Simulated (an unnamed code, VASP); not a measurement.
**WS2F: VASP beside the unnamed code**

The input INCAR:

```
SYSTEM = WS2F
PREC     = Accurate       ! precision mode
ENCUT    = 520            ! plane-wave cutoff, eV
EDIFF    = 1E-6           ! SCF threshold, eV
ISMEAR   = 0              ! smearing method
SIGMA    = 0.1            ! smearing width, eV
LREAL    = .False.        ! projectors in reciprocal space
LASPH    = .True.         ! aspherical terms in the spheres
NELM     = 200            ! most SCF steps
ALGO     = Normal         ! electronic algorithm
ISIF     = 2              ! what is computed and relaxed
LWAVE    = .False.        ! write WAVECAR
LCHARG   = .False.        ! write CHGCAR
ISPIN    = 2              ! spin polarisation
MAGMOM   = 0 0 0 1        ! initial moments
LORBIT   = 11             ! projections on sites
LMAXMIX  = 4              ! l up to which the mixer works
LDIPOL   = .True.       
IDIPOL   = 3            
DIPOL    = 0.5 0.5 0.324
GGA      = PE             ! functional
IVDW     = 12             ! dispersion correction
NBANDS   = 28             ! bands
GGA_COMPAT= .False.      
NELMDL   = -8
```

KPOINTS

```
regular mesh
0
Gamma
  9 9 1
  0 0 0
```

The input POSCAR:

```
WS2F
1.0
    3.1686762138      0.0000000000      0.0000000000
   -1.5843381069      2.7441540975      0.0000000000
    0.0000000000      0.0000000000     20.1857338890
W S F
1 2 1
Direct
    0.0000000000      0.0000000000      0.2770702802
    0.3333333333      0.6666666667      0.3559808094
    0.6666666667      0.3333333333      0.1981597509
    1.1111111111     -0.1111111111      0.4634824743
```

Input for the unnamed code:

```yaml
crystal:
  lattice:
    - [3.1686762138, 0.0, 0.0]
    - [-1.5843381069, 2.7441540975, 0.0]
    - [0.0, 0.0, 20.185733889]
  atoms:
    - { symbol: W, position: [0.0, 0.0, 0.2770702802] }
    - { symbol: S, position: [0.3333333333, 0.6666666667, 0.3559808094] }
    - { symbol: S, position: [0.6666666667, 0.3333333333, 0.1981597509] }
    - { symbol: F, position: [1.1111111111, -0.1111111111, 0.4634824743], spin: 1.0 }
basis:
  ecutwfc: 420
kpoints:
  mp_grid: { grid: [9, 9, 1] }
hamiltonian:
  xc: pbe
  pseudopotentials: { kind: paw, paw: { folder: soft_1 } }
  dispersion: d3bj
scf:
  occupations: { method: gaussian, width: 0.1 }
output:
  forces: true
  eigenvalues: true
  populations: true
  write_density: true
  write_potential: true
  elf: true
  volumetric_format: npy
magnetization:
  spin_polarized: true
efield:
  axis: 3
  dipole_correction: true
  ramp_width: 0.04
```

Alike in both runs: task single point; functional PBE; dispersion D3(BJ); k mesh 9 × 9 × 1; occupations gaussian, width 0.1 eV; collinear spin.

|  | VASP | unnamed code |
| --- | --- | --- |
| version | VASP 6.6.1 | unnamed code |
| potentials or method | VASP PAW PBE potentials, release 64 (W_sv, S, F) | scalar-relativistic, plane waves, PAW |
| plane-wave cutoff (eV) | 520 | 420 |
| valence electrons in the cell | 33 | 33 |

|  | VASP | unnamed code | unnamed code less VASP |
| --- | --- | --- | --- |
| gap on the k mesh at the Fermi level (eV) | none | none | - |
| rms of the force components (eV/Å) | 0.449 | 0.361 | -0.0882 |
| net moment per atom (μB) | 0.02 | 0.16 | +0.144 |
| size of the moment on the site where the two differ most (μB) | 0.04 | 0.58 | +0.548 |

The net moments are unlike, so the other rows may belong to different states. Site moments also hang on the region over which each program counts them. Atom by atom the forces differ by 0.091 eV/Å (rms over components). A gap of «none» marks a metal or a gap that the smearing closes. The unnamed code's warnings: xc potential rough in thin density.

Neither program's run includes spin-orbit coupling.

How long it took:

|  | VASP | unnamed code |
| --- | --- | --- |
| wall time | not given | 67 s |
| run on | 1 core | 1 thread |
| processor | Intel Xeon 8259CL | Arm Neoverse N1 |
| launch command | `mpirun -np 1 vasp_std > vasp.out` | `dft run input.yaml --threads 1 --pin off --max-ram 3072MiB --backend cpu --events-out ev --progress --plain --runs-dir out` |

Each time is that of a single run on a host shared with other jobs, which can slow it. A time includes anything else that the run computed. The unnamed code was a development build.
